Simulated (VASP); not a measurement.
Set up this calculation in VASP 6.6.1, as the native input.

```
Task                   : single point
Functional             : PBEsol
Potentials or basis    : VASP PAW PBE potentials, release 64 (Hf_pv, N)
Cutoff                 : 520 eV
k mesh                 : 18 × 18 × 18
Occupations            : gaussian, width 0.15 eV
Spin                   : no spin polarisation
Dipole correction      : no
Further INCAR settings : ALGO = Normal; EDIFF = 1e-06; NBANDS = 14
```

The structure of HfN lies in POSCAR:

```
HfN
1.0
    0.0000000000      2.2590000000      2.2590000000
    2.2590000000      0.0000000000      2.2590000000
    2.2590000000      2.2590000000      0.0000000000
Hf N
1 1
Direct
    0.0000000000      0.0000000000      0.0000000000
    0.4608727987      0.5000000000      0.5000000000
```

This cell differs from its parent crystal: all N atoms moved +0.125 Å, as atom 2 towards its neighbour atom 2 (N) at 3.195 Å.

These files were run (other wordings do the same):

INCAR

```
SYSTEM = HfN
ALGO = Normal ; EDIFF = 1E-6
ENCUT = 520 ; GGA = PS
ISIF = 2 ; ISMEAR = 0
LASPH = .True. ; LCHARG = .True.
LELF = .True. ; LREAL = .False.
LVHAR = .True. ; LWAVE = .False.
NBANDS = 14 ; NELM = 100
PREC = Accurate ; SIGMA = 0.15
```

KPOINTS

```
k-points
0
Gamma
  18 18 18
  0 0 0
```

Potentials or basis: VASP PAW PBE potentials, release 64 (Hf_pv, N).

Run with:

```bash
$ cat potpaw_PBE.64/Hf_pv/POTCAR potpaw_PBE.64/N/POTCAR > POTCAR
$ mpirun -np 1 vasp_std > vasp.out
```

Results of the run:

```
Pressure               : -3.1 GPa
Largest force          : 1.429 eV/Å
Band gap on the k mesh : zero (an odd number of electrons rules out a gap without spin polarisation)
```

Caveat: the cell differs from its parent crystal (all N atoms moved +0.125 Å, as atom 2 towards its neighbour atom 2 (N) at 3.195 Å); the cell stands under tension; the PAW data sets were made with another functional, which shifts forces and pressure a little; spin-orbit coupling is left out, which moves the levels of the heavy elements; an odd number of electrons without spin polarisation forces a metal; a magnetic or distorted state may lie lower.

It took 77 s on 1 thread of Intel(R) Xeon(R) 6975P-C (Granite Rapids), on a shared host, peak memory 0.38 GiB.
